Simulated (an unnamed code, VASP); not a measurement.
# One calculation of In4P5, two programs

File INCAR:

```
  PREC = Accurate
  ENCUT = 520
  EDIFF = 1E-6
  ISMEAR = 0
  SIGMA = 0.05
  LREAL = False
  LASPH = True
  NELM = 60
  ALGO = Normal
  ISIF = 2
  LWAVE = False
  LCHARG = False
  LDIPOL = True
  IDIPOL = 3
  DIPOL = 0.5 0.5 0.500
  GGA = PE
  NBANDS = 48
```

The input KPOINTS:

```
regular mesh
0
Gamma
  8 8 1
```

POSCAR

```
In4P5
1.0
    4.1565024009      0.0000000000      0.0000000000
    0.0000000000      4.1565024009      0.0000000000
    0.0000000000      0.0000000000     26.7563641348
P In
5 4
Direct
    0.0000000000      0.5000000000      0.2803071435
    0.5000000000      0.0000000000      0.3901535717
    0.0000000000      0.5000000000      0.5000000000
    0.5000000000      0.0000000000      0.6098464283
    0.0000000000      0.5000000000      0.7196928565
    0.5000000000      0.5000000000      0.3352303576
    0.0000000000      0.0000000000      0.4450767859
    0.5000000000      0.5000000000      0.5549232141
    0.0000000000      0.0000000000      0.6647696424
```

Input for the unnamed code:

```yaml
crystal:
  lattice:
    - [4.1565024009, 0.0, 0.0]
    - [0.0, 4.1565024009, 0.0]
    - [0.0, 0.0, 26.7563641348]
  atoms:
    - { symbol: P, position: [0.0, 0.5, 0.2803071435] }
    - { symbol: In, position: [0.5, 0.5, 0.3352303576] }
    - { symbol: P, position: [0.5, 0.0, 0.3901535717] }
    - { symbol: In, position: [0.0, 0.0, 0.4450767859] }
    - { symbol: P, position: [0.0, 0.5, 0.5] }
    - { symbol: In, position: [0.5, 0.5, 0.5549232141] }
    - { symbol: P, position: [0.5, 0.0, 0.6098464283] }
    - { symbol: In, position: [0.0, 0.0, 0.6647696424] }
    - { symbol: P, position: [0.0, 0.5, 0.7196928565] }
basis:
  ecutwfc: 420
kpoints:
  mp_grid: { grid: [8, 8, 1] }
hamiltonian:
  xc: pbe
scf:
  occupations: { method: gaussian, width: 0.05 }
output:
  forces: true
  stress: true
  eigenvalues: true
  write_density: true
  write_potential: true
  elf: true
  volumetric_format: npy
efield:
  axis: 3
  dipole_correction: true
  ramp_width: 0.04
```

Alike in both runs: task single point; functional PBE; k mesh 8 × 8 × 1; occupations gaussian, width 0.05 eV; no spin polarisation.

|  | VASP | unnamed code |
| --- | --- | --- |
| version | VASP 6.6.1 | unnamed code |
| potentials or method | VASP PAW PBE potentials, release 64 (P, In_d) | scalar-relativistic, plane waves, PAW |
| plane-wave cutoff (eV) | 520 | 420 |
| valence electrons in the cell | 77 | 77 |

|  | VASP | unnamed code | unnamed code less VASP |
| --- | --- | --- | --- |
| gap on the k mesh at the Fermi level (eV) | none | none | - |
| rms of the force components (eV/Å) | 0.139 | 0.138 | -0.0008 |

A gap of «none» marks a metal or a gap that the smearing closes. With one functional, cell and mesh, what is left measures potentials, basis and numerics. The unnamed code's warnings: xc potential rough in thin density.

Cost of the runs:

- unnamed code: 50 s of wall time on 1 thread of an Intel Xeon Platinum 8488C (Sapphire Rapids), started by `dft run input.yaml --threads 1 --pin off --max-ram 2560MiB --backend cpu --events-out ev --progress --plain --runs-dir out`.

Each time is that of a single run on a shared host, so it is rough. A run may also have computed things that aren't shown. The unnamed code was a development build.
